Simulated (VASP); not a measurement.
Here is a VASP 6.6.1 calculation.

File INCAR:

```
SYSTEM = Ta
ALGO = Normal
EDIFF = 1E-7
ENCUT = 520
GGA = PE
ISIF = 2
ISMEAR = -1
LASPH = .True.
LCHARG = .False.
LREAL = .False.
LWAVE = .False.
NBANDS = 36
NELM = 60
PREC = Accurate
SIGMA = 0.1
```

The input KPOINTS:

```
k-points
0
Gamma
  13 13 1
  0 0 0
```

File POSCAR:

```
Ta
1.0
    2.8752873616      0.0000000000      0.0000000000
   -0.9584291205      2.7108469216      0.0000000000
    0.0000000000      0.0000000000     25.3906000000
Ta
5
Direct
    0.0000000000      0.0000000000      0.3191703391
    0.5000000000      0.5000000000      0.4075846787
    0.0000000000      0.0000000000      0.5000000013
    0.5000000000      0.5000000000      0.5924153172
    0.0000000000      0.0000000000      0.6808296637
```

Potentials or basis: VASP PAW PBE potentials, release 64 (Ta_pv).

The run is started by

```bash
$ cat potpaw_PBE.64/Ta_pv/POTCAR > POTCAR
$ mpirun -np 1 vasp_std > vasp.out
```

Problem. What does it give for the largest force?

Solution. 0.005 eV/Å.

Problem. What does it give for the band gap on the k mesh?

Solution. Zero (an odd number of electrons rules out a gap without spin polarisation).

Forces in eV/Å, atoms in the order of the input:
```
Ta   0.000  0.000 -0.005
Ta   0.000  0.000 -0.004
Ta   0.000  0.000  0.000
Ta   0.000  0.000  0.004
Ta   0.000  0.000  0.005
```

Caveat: there is no dipole correction, which matters where the two faces differ; spin-orbit coupling is left out, which moves the levels of the heavy elements.

Run time: the PBE single point behind this (5 atoms in its input) needed 17 min on one MPI rank of AMD EPYC 7R13. The host was shared, so the time is rough.
